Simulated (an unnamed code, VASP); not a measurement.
Ti12B24F in VASP and in the unnamed code

INCAR

```
  PREC = Accurate
  ENCUT = 520
  EDIFF = 1E-7
  ISMEAR = 1
  SIGMA = 0.1
  LREAL = Auto
  LASPH = T
  NELM = 100
  ALGO = Normal
  ISIF = 2
  LWAVE = F
  LCHARG = F
  GGA = PE
  NBANDS = 136
```

File KPOINTS:

```
regular mesh
0
Gamma
  2 2 2
```

Contents of POSCAR:

```
Ti12B24F
1.0
    6.0635047200      0.0000000600      0.0000000000
   -4.5476286100      7.8767236400      0.0000000000
    0.0000000000      0.0000000000      6.4483601600
Ti B F
12 24 1
Direct
   -0.0031964800     -0.0161888700     -0.0000059600
    0.0024231200     -0.0037425600      0.5001767100
    0.0391732300      0.3621606800      0.0000900500
    0.0158869000      0.3438903100      0.5001770900
   -0.0071333000      0.6659178500      0.0001905600
   -0.0062317800      0.6650639200      0.5000576500
    0.4573566800     -0.0207301400     -0.0000335100
    0.4832656800     -0.0130982300      0.5001322500
    0.5041163300      0.3365018300      0.0001981600
    0.5092008600      0.3413371900      0.5002340700
    0.5072945900      0.6753203300      0.0000835400
    0.5006513600      0.6677898200      0.5001782400
    0.1650436200      0.2182178300      0.2649141300
    0.3363530500      0.1196124200      0.2573520000
    0.1648851700      0.2181637300      0.7355207000
    0.3363227100      0.1196127900      0.7429502200
    0.1629052100      0.5508877800      0.2530095500
    0.3372739400      0.4517887100      0.2502985000
    0.1629638900      0.5509091900      0.7472768500
    0.3372483600      0.4517382700      0.7500685100
    0.1569506100      0.8818635700      0.2503221900
    0.3322104100      0.7832229200      0.2545481100
    0.1568941500      0.8818004100      0.7499286800
    0.3322723100      0.7832245300      0.7457328800
    0.6555584300      0.2161642400      0.2754218900
    0.8355227700      0.1198204700      0.3098166500
    0.6556231800      0.2161071400      0.7251543000
    0.8355424100      0.1198171500      0.6908087600
    0.6617108300      0.5483898700      0.2509847000
    0.8333844200      0.4490204400      0.2507609200
    0.6617012700      0.5484186400      0.7494002400
    0.8334618000      0.4490975800      0.7495903200
    0.6577409200      0.8815641800      0.2613344500
    0.8321331100      0.7836918700      0.2545786900
    0.6578562600      0.8817061200      0.7390554800
    0.8320544400      0.7836402500      0.7457299900
   -0.1800445100      0.1243349400      0.0007205400
```

Input for the unnamed code:

```yaml
crystal:
  lattice:
    - [6.06350472, 6.0e-08, 0.0]
    - [-4.54762861, 7.87672364, 0.0]
    - [0.0, 0.0, 6.44836016]
  atoms:
    - { symbol: Ti, position: [-0.00319648, -0.01618887, -5.96e-06] }
    - { symbol: B, position: [0.16504362, 0.21821783, 0.26491413] }
    - { symbol: B, position: [0.33635305, 0.11961242, 0.257352] }
    - { symbol: Ti, position: [0.00242312, -0.00374256, 0.50017671] }
    - { symbol: B, position: [0.16488517, 0.21816373, 0.7355207] }
    - { symbol: B, position: [0.33632271, 0.11961279, 0.74295022] }
    - { symbol: Ti, position: [0.03917323, 0.36216068, 9.005e-05] }
    - { symbol: B, position: [0.16290521, 0.55088778, 0.25300955] }
    - { symbol: B, position: [0.33727394, 0.45178871, 0.2502985] }
    - { symbol: Ti, position: [0.0158869, 0.34389031, 0.50017709] }
    - { symbol: B, position: [0.16296389, 0.55090919, 0.74727685] }
    - { symbol: B, position: [0.33724836, 0.45173827, 0.75006851] }
    - { symbol: Ti, position: [-0.0071333, 0.66591785, 0.00019056] }
    - { symbol: B, position: [0.15695061, 0.88186357, 0.25032219] }
    - { symbol: B, position: [0.33221041, 0.78322292, 0.25454811] }
    - { symbol: Ti, position: [-0.00623178, 0.66506392, 0.50005765] }
    - { symbol: B, position: [0.15689415, 0.88180041, 0.74992868] }
    - { symbol: B, position: [0.33227231, 0.78322453, 0.74573288] }
    - { symbol: Ti, position: [0.45735668, -0.02073014, -3.351e-05] }
    - { symbol: B, position: [0.65555843, 0.21616424, 0.27542189] }
    - { symbol: B, position: [0.83552277, 0.11982047, 0.30981665] }
    - { symbol: Ti, position: [0.48326568, -0.01309823, 0.50013225] }
    - { symbol: B, position: [0.65562318, 0.21610714, 0.7251543] }
    - { symbol: B, position: [0.83554241, 0.11981715, 0.69080876] }
    - { symbol: Ti, position: [0.50411633, 0.33650183, 0.00019816] }
    - { symbol: B, position: [0.66171083, 0.54838987, 0.2509847] }
    - { symbol: B, position: [0.83338442, 0.44902044, 0.25076092] }
    - { symbol: Ti, position: [0.50920086, 0.34133719, 0.50023407] }
    - { symbol: B, position: [0.66170127, 0.54841864, 0.74940024] }
    - { symbol: B, position: [0.8334618, 0.44909758, 0.74959032] }
    - { symbol: Ti, position: [0.50729459, 0.67532033, 8.354e-05] }
    - { symbol: B, position: [0.65774092, 0.88156418, 0.26133445] }
    - { symbol: B, position: [0.83213311, 0.78369187, 0.25457869] }
    - { symbol: Ti, position: [0.50065136, 0.66778982, 0.50017824] }
    - { symbol: B, position: [0.65785626, 0.88170612, 0.73905548] }
    - { symbol: B, position: [0.83205444, 0.78364025, 0.74572999] }
    - { symbol: F, position: [-0.18004451, 0.12433494, 0.00072054] }
basis:
  ecutwfc: 420
  xc_grid: 2
hamiltonian:
  xc: pbe
  pseudopotentials: { kind: paw, paw: { folder: soft_1 } }
kpoints:
  mp_grid: { grid: [2, 2, 2] }
scf:
  occupations: { method: methfessel_paxton, width: 0.1 }
  max_iter: 160
output:
  forces: true
  eigenvalues: true
checkpoint:
  write: "../q0.end.mesh.run"
  compress: false
  write_wavefunctions: false
  write_every: 100000
```

Alike in both runs: task single point; functional PBE; k mesh 2 × 2 × 2; occupations methfessel-paxton of order 1, width 0.1 eV; no spin polarisation.

```csv
,VASP,unnamed code
version,VASP 6.6.1,unnamed code
potentials or method,"VASP PAW PBE potentials, release 64 (Ti_sv, B, F)",plane-wave PAW DFT
plane-wave cutoff (eV),520,420
valence electrons in the cell,223,223
```

The unnamed code gave:

| Item | Value |
| --- | --- |
| rms of the force components (eV/Å) | 0.708 |

Question: What did VASP give for the same quantities?

Answer: rms of the force components (eV/Å): 0.710.

With one functional, cell and mesh, what is left measures potentials, basis and numerics.

The k mesh is coarse, so the values compare programs but aren't converged.

Time and hardware:

- unnamed code: 6.6 s of wall time on 8 threads of an Intel Xeon Platinum 8259CL (Skylake/Cascade Lake), started by `dft run input.yaml --threads 8 --pin off --max-ram 18841MiB --backend cpu --events-out ev --progress --plain --runs-dir out`.

Each time is that of a single run on a host shared with other jobs, which can slow it. A run may also have computed things that aren't shown. The unnamed code was a development build.
